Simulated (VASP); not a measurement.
# SiC (F-43m) in VASP: further runs, part 2 of 3

VASP 6.6.1. Earlier steps stand in the parts before.

## 3. Relaxation of cell and atoms, PBEsol, target pressure 30 GPa, at which the enthalpy is minimised

Contents of INCAR:

```
SYSTEM = SiC
PREC = Accurate
ENCUT = 600
EDIFF = 1E-7
ISMEAR = -1
SIGMA = 0.05
LREAL = .False.
LASPH = .True.
NELM = 120
ALGO = Normal
ISIF = 3
LWAVE = .False.
LCHARG = .False.
GGA = PS
IBRION = 2
NSW = 60
EDIFFG = -0.01
PSTRESS = 300.0
GGA_COMPAT = .False.
NELMIN = 4
```

Contents of KPOINTS:

```
regular mesh
0
Gamma
  10 10 10
  0 0 0
```

Contents of POSCAR:

```
SiC
1.0
    0.0000000000      2.1790000000      2.1790000000
    2.1790000000      0.0000000000      2.1790000000
    2.1790000000      2.1790000000      0.0000000000
Si C
1 1
Direct
    0.0000000000      0.0000000000      0.0000000000
    0.7500000000      0.7500000000      0.7500000000
```

Potentials or basis: VASP PAW PBE potentials, release 64 (Si, C).

Launch:

```console
$ cat potpaw_PBE.64/Si/POTCAR potpaw_PBE.64/C/POTCAR > POTCAR
$ mpirun -np 1 vasp_std > vasp.out
```

Wall time 70 s (1 thread of AMD EPYC 7R43 (Zen 3), shared host); peak memory 0.12 GiB.

Results (log left out):

| Property | Result |
| --- | --- |
| Free energy | -15.7315 eV |
| Relaxed volume | 9.27 Å³/atom |
| Relaxed cell | a = 2.971 Å, b = 2.971 Å, c = 2.971 Å, α = 60.00°, β = 60.00°, γ = 60.00° |
| Space group after relaxing (to 0.1 Å) | F-43m (No. 216) |
| Energy change on relaxing (the run minimises the enthalpy) | +92.3 meV/atom |
| Ionic steps | 7 |
| Pressure after relaxing | 30.0 GPa |
| Band gap on the k mesh | 1.13 eV (least direct gap 4.55 eV) |

Step by step:
```
step  energy change (eV)  largest force (eV/Å)  pressure (GPa)  volume (Å³)
   1              0.0000                0.0000            0.04        20.69
   2              1.4757                0.0000          113.31        15.42
   3              0.1639                0.0000           28.00        18.65
   4              0.1814                0.0000           29.70        18.56
   5              0.1891                0.0000           30.43        18.52
   6              0.1781                0.0000           29.39        18.58
   7              0.1846                0.0000           30.01        18.54
```

Final structure:
```cif
data_structure
_symmetry_space_group_name_H-M 'P 1'
_symmetry_Int_Tables_number 1
_cell_length_a 2.9708
_cell_length_b 2.9708
_cell_length_c 2.9708
_cell_angle_alpha 60.000
_cell_angle_beta 60.000
_cell_angle_gamma 60.000
_cell_volume 18.54
loop_
_atom_site_label
_atom_site_type_symbol
_atom_site_fract_x
_atom_site_fract_y
_atom_site_fract_z
_atom_site_occupancy
Si1 Si 0.00000 0.00000 0.00000 1
C1 C 0.75000 0.75000 0.75000 1
```

Levels at points of the mesh, in eV from the valence-band top:
| k point | band 1 | band 2 | band 3 | band 4 | band 5 | band 6 | band 7 | band 8 |
| --- | --- | --- | --- | --- | --- | --- | --- | --- |
| (0.00, 0.00, 0.00) | -16.31 | 0.00 | 0.00 | 0.00 | 7.48 | 8.04 | 8.04 | 8.04 |
| (0.50, 0.00, 0.00) | -12.28 | -9.23 | -1.08 | -1.08 | 6.40 | 7.59 | 7.59 | 10.52 |
| (0.50, 0.50, 0.00) | -10.70 | -8.21 | -3.42 | -3.42 | 1.13 | 4.60 | 15.26 | 15.26 |

Caveat: the cell is relaxed towards a set pressure, so the run minimises the enthalpy, not the energy; the PAW data sets were made with another functional, which shifts forces and pressure a little. A k mesh can miss the band edges.

## 4. Single point, b88 exchange, pbe correlation

This run uses another cell than the first one, of 10.51 Å³/atom.

Contents of INCAR:

```
SYSTEM = SiC
PREC = Accurate
ENCUT = 600
EDIFF = 1E-6
ISMEAR = -1
SIGMA = 0.05
LREAL = .FALSE.
LASPH = .TRUE.
NELM = 120
ALGO = Normal
ISIF = 2
LWAVE = .FALSE.
LCHARG = .FALSE.
GGA = LIBXC
LIBXC1 = GGA_X_B88
LIBXC2 = GGA_C_PBE
NBANDS = 11
GGA_COMPAT = .FALSE.
```

Contents of KPOINTS:

```
Automatic mesh
0
G
  10 10 10
  0 0 0
```

Contents of POSCAR:

```
SiC
1.0
    0.0000000000      2.1903536027      2.1903536027
    2.1903536027      0.0000000000      2.1903536027
    2.1903536027      2.1903536027      0.0000000000
Si C
1 1
Direct
    0.0000000000      0.0000000000      0.0000000000
    0.7500000000      0.7500000000      0.7500000000
```

Potentials or basis: VASP PAW PBE potentials, release 64 (Si, C).

Launch:

```console
$ cat potpaw_PBE.64/Si/POTCAR potpaw_PBE.64/C/POTCAR > POTCAR
$ mpirun -np 1 vasp_std > vasp.out
```

OUTCAR:

```text
SYSTEM = SiC
   PREC = Accurate
   ENCUT = 600
   EDIFF = 1E-6
   ISMEAR = -1
   LREAL = .FALSE.
   LASPH = .TRUE.
   NELM = 120
   ISIF = 2
   GGA = LIBXC

 ion  position               nearest neighbor table
   1  0.000  0.000  0.000-   2 1.90   2 1.90   2 1.90   2 1.90
   2  0.750  0.750  0.750-   1 1.90   1 1.90   1 1.90   1 1.90

  LATTYP: Found a face centered cubic cell.
 ALAT       =     4.3807072054

  Lattice vectors:

 A1 = (   0.0000000000,   2.1903536027,   2.1903536027)
 A2 = (   2.1903536027,   0.0000000000,   2.1903536027)
 A3 = (   2.1903536027,   2.1903536027,   0.0000000000)

Analysis of symmetry for initial positions (statically):
=====================================================================
 Subroutine PRICEL returns:
 Original cell was already a primitive cell.

 Routine SETGRP: Setting up the symmetry group for a
 face centered cubic supercell.

 Subroutine GETGRP returns: Found 24 space group operations
 (whereof 24 operations were pure point group operations)
 out of a pool of 48 trial point group operations.

The static configuration has the point symmetry T_d .

Analysis of symmetry for dynamics (positions and initial velocities):
=====================================================================
 Subroutine PRICEL returns:
 Original cell was already a primitive cell.

 Routine SETGRP: Setting up the symmetry group for a
 face centered cubic supercell.

 Subroutine GETGRP returns: Found 24 space group operations
 (whereof 24 operations were pure point group operations)
 out of a pool of 48 trial point group operations.

The dynamic configuration has the point symmetry T_d .

 Subroutine INISYM returns: Found 24 space group operations
 (whereof 24 operations are pure point group operations),
 and found     1 'primitive' translations

----------------------------------------------------------------------------------------

                                     Primitive cell

  volume of cell :      21.0171

  direct lattice vectors                    reciprocal lattice vectors
     0.000000000  2.190353603  2.190353603    -0.228273645  0.228273645  0.228273645
     2.190353603  0.000000000  2.190353603     0.228273645 -0.228273645  0.228273645
     2.190353603  2.190353603  0.000000000     0.228273645  0.228273645 -0.228273645

  length of vectors
     3.097627771  3.097627771  3.097627771     0.395381551  0.395381551  0.395381551

  position of ions in fractional coordinates (direct lattice)
     0.000000000  0.000000000  0.000000000
     0.750000000  0.750000000  0.750000000

  ion indices of the primitive-cell ions
   primitive index   ion index
                 1           1
                 2           2

----------------------------------------------------------------------------------------

 KPOINTS: Automatic mesh

Automatic generation of k-mesh.
 Grid dimensions read from file:
 generate k-points for:   10   10   10

 Generating k-lattice:

  Cartesian coordinates                     Fractional coordinates (reciprocal lattice)
    -0.022827364  0.022827364  0.022827364     0.100000000  0.000000000  0.000000000
     0.022827364 -0.022827364  0.022827364     0.000000000  0.100000000  0.000000000
     0.022827364  0.022827364 -0.022827364     0.000000000  0.000000000  0.100000000

  Length of vectors
     0.039538155  0.039538155  0.039538155

  Shift w.r.t. Gamma in fractional coordinates (k-lattice)
     0.000000000  0.000000000  0.000000000

 Subroutine IBZKPT returns following result:
 ===========================================

 Found     47 irreducible k-points:

 Following reciprocal coordinates:
            Coordinates               Weight
  0.000000  0.000000  0.000000      1.000000
  0.100000  0.000000  0.000000      8.000000
  0.200000  0.000000  0.000000      8.000000
  0.300000  0.000000  0.000000      8.000000
  0.400000  0.000000  0.000000      8.000000
  0.500000  0.000000  0.000000      4.000000
[... 16 lines left out ...]
  0.300000  0.300000  0.000000      6.000000
  0.400000  0.300000  0.000000     24.000000
 [... further k-points ...]
   k-points           NKPTS =     47   k-points in BZ     NKDIM =     47   number of bands    NBANDS=     11
   number of dos      NEDOS =    301   number of ions     NIONS =      2
   total plane-waves  NPLWV =  21952
   dimension x,y,z NGX =    28 NGY =   28 NGZ =   28
   dimension x,y,z NGXF=    56 NGYF=   56 NGZF=   56
   ions per type =               1   1
   NGX,Y,Z   is equivalent  to a cutoff of  15.03, 15.03, 15.03 a.u.
   NGXF,Y,Z  is equivalent  to a cutoff of  30.05, 30.05, 30.05 a.u.
 SYSTEM =  SiC
   PREC   = accura    normal or accurate (medium, high low for compatibility)
   ISTART =      0    job   : 0-new  1-cont  2-samecut
   ICHARG =      2    charge: 1-file 2-atom 10-const
   ISPIN  =      1    spin polarized calculation?
   LNONCOLLINEAR =      F non collinear calculations
   LSORBIT =      F    spin-orbit coupling
   LASPH  =      T    aspherical Exc in radial PAW
   ENCUT  =  600.0 eV  44.10 Ry    6.64 a.u.   6.19  6.19  6.19*2*pi/ulx,y,z
   NELM   =    120;   NELMIN=  2; NELMDL= -5     # of ELM steps
   EDIFF  = 0.1E-05   stopping-criterion for ELM
   LREAL  =      F    real-space projection
   EDIFFG = 0.1E-04   stopping-criterion for IOM
   NSW    =      0    number of steps for IOM
   IBRION =     -1    ionic relax: 0-MD 1-quasi-New 2-CG
   NFREE  =      0    steps in history (QN), initial steepest desc. (CG)
   ISIF   =      2    stress and relaxation
   ISYM   =      2    0-nonsym 1-usesym 2-fastsym
   POTIM  = 0.5000    time-step for ionic-motion
   TEBEG  =    0.0;   TEEND  =   0.0 temperature during run
   PSTRESS=    0.0 pullay stress
   NELECT =       8.0000    total number of electrons
   NUPDOWN=      -1.0000    fix difference up-down
   EMIN   =  10.00;   EMAX   =-10.00  energy-range for DOS
   EFERMI =   0.00;   METHOD = LEGACY
   ISMEAR =    -1;   SIGMA  =   0.05  broadening in eV -4-tet -1-fermi 0-gaus
   EFERMI_NEDOS =   21; number of points for ismear=-14 and -15
   IALGO  =     38    algorithm
   IMIX   =      4    mixing-type and parameters
     AMIX     =   0.40;   BMIX     =  1.00
     AMIX_MAG =   1.60;   BMIX_MAG =  1.00
  volume/ion in A,a.u.               =      10.51        70.92
  Fermi-wavevector in a.u.,A,eV,Ry     =   1.186444  2.242054 19.152234  1.407649
  Thomas-Fermi vector in A             =   2.322617
   LORBIT       =      0    0 simple, 1 ext, 2 COOP (PROOUT), +10 PAW based schemes
   GGA     = LIBXC    functional components
   LHFCALC =     F    Hartree Fock is set to
   AEXX    =    0.0000 exact exchange contribution
   IVDW    =     0    specifies the selected vdW correction
   LEPSILON=     F    determine dielectric tensor
   LRPA    =     F    only Hartree local field effects (RPA)
 non-spin polarized calculation
  energy-cutoff  :      600.00
  volume of cell :       21.02
 maximum number of plane-waves:       725
 NGX is ok and might be reduce to    28

 number of electron       8.0000000 magnetization

 Free energy of the ion-electron system (eV)
  ---------------------------------------------------
  ext. energy  EPLUGINS =         0.00000000
  ---------------------------------------------------
  free energy    TOTEN  =       -14.86314646 eV

  energy without entropy =      -14.86314645  energy(sigma->0) =      -14.86314646

 E-fermi :   8.6165     XC(G=0): -11.3107

 val. band max:        7.9083973682   @ k =   0.0000   0.0000   0.0000
 cond. band min:       9.2859800872   @ k =   0.5000   0.5000   0.0000
 fundamental gap:      1.3775827190
 Fermi energy:         8.6165418830

 k-point     1 :       0.0000    0.0000    0.0000
  band No.  band energies     occupation
      1      -7.3692      2.00000
      2       7.9084      2.00000
      3       7.9084      2.00000
      4       7.9084      2.00000
      5      13.9507      0.00000
      6      15.1189      0.00000
      7      15.1189      0.00000
      8      15.1189      0.00000
      9      22.3330      0.00000
     10      22.3330      0.00000
     11      24.1533      0.00000
[... 309 lines left out ...]
 k-point    24 :       0.4000    0.3000    0.0000
  band No.  band energies     occupation
      1      -4.2727      2.00000
      2       2.3488      2.00000
      3       4.7931      2.00000
      4       5.3122      2.00000
      5      10.7734      0.00000
      6      13.4771      0.00000
      7      19.3638      0.00000
      8      19.6967      0.00000
      9      21.4915      0.00000
     10      25.8483      0.00000
     11      28.9312      0.00000

 [... further k-points ...]

------------------------ aborting loop because EDIFF is reached ----------------------------------------

  FORCE on cell =-STRESS in cart. coord.  units (eV):
  Direction    XX          YY          ZZ          XY          YZ          ZX
  --------------------------------------------------------------------------------------
  -------------------------------------------------------------------------------------
  Total       -0.0258186     -0.0258186     -0.0258186      0.0000000      0.0000000      0.0000000
  in kB       -1.9682048     -1.9682048     -1.9682048      0.0000000      0.0000000      0.0000000
  external PRESSURE =      -1.9682048 kB  Pullay stress =       0.0000000 kB

 VOLUME and BASIS-vectors are now :
 -----------------------------------------------------------------------------
  energy-cutoff  :      600.00
  volume of cell :       21.02
      direct lattice vectors                 reciprocal lattice vectors
     0.000000000  2.190353603  2.190353603    -0.228273645  0.228273645  0.228273645
     2.190353603  0.000000000  2.190353603     0.228273645 -0.228273645  0.228273645
     2.190353603  2.190353603  0.000000000     0.228273645  0.228273645 -0.228273645

 POSITION                                       TOTAL-FORCE (eV/Angst)
 -----------------------------------------------------------------------------------
      0.00000      0.00000      0.00000         0.000000      0.000000      0.000000
      3.28553      3.28553      3.28553        -0.000000     -0.000000     -0.000000
 -----------------------------------------------------------------------------------
    total drift:                                0.000000      0.000000      0.000000

  FREE ENERGIE OF THE ION-ELECTRON SYSTEM (eV)
  ---------------------------------------------------
  free  energy   TOTEN  =       -14.8631464631 eV

  energy  without entropy=      -14.8631464491  energy(sigma->0) =      -14.86314646
```

stdout:

```text
POSCAR found type information on POSCAR SiC
 POSCAR found :  2 types and       2 ions
 scaLAPACK will be used
 -----------------------------------------------------------------------------
|                                                                             |
|                                                                             |
|     You enforced a specific xc type in the INCAR file but a different       |
|     I HOPE YOU KNOW WHAT YOU ARE DOING!                                     |
|                                                                             |
 -----------------------------------------------------------------------------

 LDA part: xc-table for (None,None), standard interpolation
 POSCAR, INCAR and KPOINTS ok, starting setup
 FFT: planning ... GRIDC
 FFT: planning ... GRID_SOFT
 FFT: planning ... GRID
 WAVECAR not read
 entering main loop
```

Run time: 16 s. Hardware: 1 thread of Intel Xeon Platinum 8488C (Sapphire Rapids), shared host; peak memory 0.15 GiB.

Results:

```yaml
Free_energy: -14.8631 eV
Pressure: -0.2 GPa
Band_gap_on_the_k_mesh: 1.38 eV (least direct gap 4.53 eV)
```

Levels at points of the mesh, in eV from the valence-band top:
```tsv
k point	band 2	band 3	band 4	band 5	band 6	band 7
(0.00, 0.00, 0.00)	0.00	0.00	0.00	6.04	7.21	7.21
(0.50, 0.00, 0.00)	-8.44	-1.05	-1.05	5.29	7.17	7.17
(0.50, 0.50, 0.00)	-7.74	-3.15	-3.15	1.38	4.28	13.85
```

Caveat: the PAW data sets were made with another functional, which shifts forces and pressure a little.

(Part 2 of 3 ends here.)
